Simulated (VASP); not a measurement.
# AlN (P6_3mc) in VASP: single point with PBE

Aim: the single point of AlN with PBE.

Everything below comes from runs of VASP 6.6.1. Logs are shortened: lines on timing, memory, paths and dates and some standing lists are left out, and cuts for length are marked.

## 1. The cell of the first run

It takes space group P6_3mc (No. 186, hexagonal). Conventional cell: a = 3.130 Å, b = 3.130 Å, c = 5.017 Å, α = 90.00°, β = 90.00°, γ = 120.00°. Within 2.5 Å of Al (site symmetry 3m) lie 4 N at 1.90 to 1.91 Å. Within 2.5 Å of N (site symmetry 3m) lie 4 Al at 1.90 to 1.91 Å.

## 2. Single point, PBE

The input, INCAR:

```
SYSTEM = AlN
PREC = Accurate
ENCUT = 600
EDIFF = 1E-6
ISMEAR = 0
SIGMA = 0.02
LREAL = .False.
LASPH = .True.
NELM = 120
ALGO = Normal
ISIF = 2
LWAVE = .False.
LCHARG = .True.
GGA = PE
LELF = .True.
LVHAR = .True.
NBANDS = 16
GGA_COMPAT = .False.
```

The input, KPOINTS:

```
Automatic mesh
0
Gamma
  9 9 6
  0 0 0
```

The input, POSCAR:

```
AlN
1.0
    3.1297638667      0.0000000000      0.0000000000
   -1.5648819334      2.7104550164      0.0000000000
    0.0000000000      0.0000000000      5.0173206854
Al N
2 2
Direct
    0.3333333333      0.6666666667     -0.0022711168
    0.6666666667      0.3333333333      0.4977288832
    0.3333333333      0.6666666667      0.3792711168
    0.6666666667      0.3333333333      0.8792711168
```

Potentials or basis: VASP PAW PBE potentials, release 64 (Al, N).

Launch:

```sh
$ cat potpaw_PBE.64/Al/POTCAR potpaw_PBE.64/N/POTCAR > POTCAR
$ mpirun -np 1 vasp_std > vasp.out
```

OUTCAR:

```text
SYSTEM = AlN
   PREC = Accurate
   ENCUT = 600
   EDIFF = 1E-6
   ISMEAR = 0
   LREAL = .False.
   LASPH = .True.
   NELM = 120
   ISIF = 2
   GGA = PE

 ion  position               nearest neighbor table
   1  0.333  0.667  0.998-   4 1.90   4 1.90   4 1.90   3 1.91   2 3.09   2 3.09   2 3.09   2 3.09
                             2 3.09   2 3.09
   2  0.667  0.333  0.498-   3 1.90   3 1.90   3 1.90   4 1.91   1 3.09   1 3.09   1 3.09   1 3.09
                             1 3.09   1 3.09
   3  0.333  0.667  0.379-   2 1.90   2 1.90   2 1.90   1 1.91
   4  0.667  0.333  0.879-   1 1.90   1 1.90   1 1.90   2 1.91

  LATTYP: Found a hexagonal cell.
 ALAT       =     3.1297638667
 C/A-ratio  =     1.6030987957

  Lattice vectors:

 A1 = (   3.1297638667,   0.0000000000,   0.0000000000)
 A2 = (  -1.5648819334,   2.7104550164,   0.0000000000)
 A3 = (   0.0000000000,   0.0000000000,   5.0173206854)

Analysis of symmetry for initial positions (statically):
=====================================================================
 Subroutine PRICEL returns:
 Original cell was already a primitive cell.

 Routine SETGRP: Setting up the symmetry group for a
 hexagonal supercell.

 Subroutine GETGRP returns: Found 12 space group operations
 (whereof  6 operations were pure point group operations)
 out of a pool of 24 trial point group operations.

The static configuration has the point symmetry C_3v.
 The point group associated with its full space group is C_6v.

Analysis of symmetry for dynamics (positions and initial velocities):
=====================================================================
 Subroutine PRICEL returns:
 Original cell was already a primitive cell.

 Routine SETGRP: Setting up the symmetry group for a
 hexagonal supercell.

 Subroutine GETGRP returns: Found 12 space group operations
 (whereof  6 operations were pure point group operations)
 out of a pool of 24 trial point group operations.

The dynamic configuration has the point symmetry C_3v.
 The point group associated with its full space group is C_6v.

 Subroutine INISYM returns: Found 12 space group operations
 (whereof  6 operations are pure point group operations),
 and found     1 'primitive' translations

----------------------------------------------------------------------------------------

                                     Primitive cell

  volume of cell :      42.5624

  direct lattice vectors                    reciprocal lattice vectors
     3.129763867  0.000000000  0.000000000     0.319512923  0.184470872  0.000000000
[... 96 lines left out ...]
   ISIF   =      2    stress and relaxation
   ISYM   =      2    0-nonsym 1-usesym 2-fastsym
   POTIM  = 0.5000    time-step for ionic-motion
   TEBEG  =    0.0;   TEEND  =   0.0 temperature during run
   PSTRESS=    0.0 pullay stress
   NELECT =      16.0000    total number of electrons
   NUPDOWN=      -1.0000    fix difference up-down
   EMIN   =  10.00;   EMAX   =-10.00  energy-range for DOS
   EFERMI =   0.00;   METHOD = LEGACY
   ISMEAR =     0;   SIGMA  =   0.02  broadening in eV -4-tet -1-fermi 0-gaus
   EFERMI_NEDOS =   21; number of points for ismear=-14 and -15
   IALGO  =     38    algorithm
   IMIX   =      4    mixing-type and parameters
     AMIX     =   0.40;   BMIX     =  1.00
     AMIX_MAG =   1.60;   BMIX_MAG =  1.00
  volume/ion in A,a.u.               =      10.64        71.81
  Fermi-wavevector in a.u.,A,eV,Ry     =   1.181516  2.232742 18.993462  1.395980
  Thomas-Fermi vector in A             =   2.317788
   LORBIT       =      0    0 simple, 1 ext, 2 COOP (PROOUT), +10 PAW based schemes
   GGA     = PE    functional components
   LHFCALC =     F    Hartree Fock is set to
   AEXX    =    0.0000 exact exchange contribution
   IVDW    =     0    specifies the selected vdW correction
   LEPSILON=     F    determine dielectric tensor
   LRPA    =     F    only Hartree local field effects (RPA)
 non-spin polarized calculation
 Gauss-broadening in eV      SIGMA  =   0.02
  energy-cutoff  :      600.00
  volume of cell :       42.56
 maximum number of plane-waves:      1448
 NGX is ok and might be reduce to    28

 number of electron      16.0000000 magnetization

 Free energy of the ion-electron system (eV)
  ---------------------------------------------------
  ext. energy  EPLUGINS =         0.00000000
  ---------------------------------------------------
  free energy    TOTEN  =       -29.78356480 eV

  energy without entropy =      -29.78356480  energy(sigma->0) =      -29.78356480

 E-fermi :   6.1374     XC(G=0): -10.8289

 val. band max:        5.9682344718   @ k =   0.0000   0.0000   0.0000
 cond. band min:      10.0153447031   @ k =   0.0000   0.0000   0.0000
 fundamental gap:      4.0471102313
 Fermi energy:         6.1373621789

 k-point     1 :       0.0000    0.0000    0.0000
  band No.  band energies     occupation
      1      -9.1025      2.00000
      2      -7.0187      2.00000
      3       0.0605      2.00000
      4       5.1225      2.00000
      5       5.1225      2.00000
      6       5.7653      2.00000
[... 433 lines left out ...]
      3       1.3531      2.00000
      4       1.8356      2.00000
      5       1.8356      2.00000
      6       3.3252      2.00000
[... 8 lines left out ...]
     15      18.9205      0.00000
     16      20.8055      0.00000

 [... further k-points ...]

------------------------ aborting loop because EDIFF is reached ----------------------------------------

  FORCE on cell =-STRESS in cart. coord.  units (eV):
  Direction    XX          YY          ZZ          XY          YZ          ZX
  --------------------------------------------------------------------------------------
  -------------------------------------------------------------------------------------
  Total       -0.0819492     -0.0819492     -0.0693487      0.0000000      0.0000000      0.0000000
  in kB       -3.0848183     -3.0848183     -2.6104967      0.0000000      0.0000000      0.0000000
  external PRESSURE =      -2.9267111 kB  Pullay stress =       0.0000000 kB

 VOLUME and BASIS-vectors are now :
 -----------------------------------------------------------------------------
  energy-cutoff  :      600.00
  volume of cell :       42.56
      direct lattice vectors                 reciprocal lattice vectors
     3.129763867  0.000000000  0.000000000     0.319512923  0.184470872  0.000000000
    -1.564881933  2.710455016  0.000000000     0.000000000  0.368941744  0.000000000
     0.000000000  0.000000000  5.017320685     0.000000000  0.000000000  0.199309564

 POSITION                                       TOTAL-FORCE (eV/Angst)
 -----------------------------------------------------------------------------------
     -0.00000      1.80697      5.00593        -0.000000     -0.000000      0.000765
      1.56488      0.90349      2.49727        -0.000000     -0.000000      0.000765
     -0.00000      1.80697      1.90292         0.000000     -0.000000     -0.000765
      1.56488      0.90349      4.41159        -0.000000      0.000000     -0.000765
 -----------------------------------------------------------------------------------
    total drift:                               -0.000000      0.000000      0.000446

  FREE ENERGIE OF THE ION-ELECTRON SYSTEM (eV)
  ---------------------------------------------------
  free  energy   TOTEN  =       -29.7835648047 eV

  energy  without entropy=      -29.7835648047  energy(sigma->0) =      -29.78356480
```

stdout:

```text
POSCAR found type information on POSCAR AlN
 POSCAR found :  2 types and       4 ions
 scaLAPACK will be used
 LDA part: xc-table for (Slater+PW92), standard interpolation
 POSCAR, INCAR and KPOINTS ok, starting setup
 FFT: planning ... GRIDC
 FFT: planning ... GRID_SOFT
 FFT: planning ... GRID
 WAVECAR not read
 entering main loop
```

Wall time 36 s (1 thread of Intel Xeon 8481C, shared host); peak memory 0.19 GiB.

Results:

```
Free energy            : -29.7836 eV
Pressure               : -0.3 GPa
Band gap on the k mesh : 4.05 eV
```
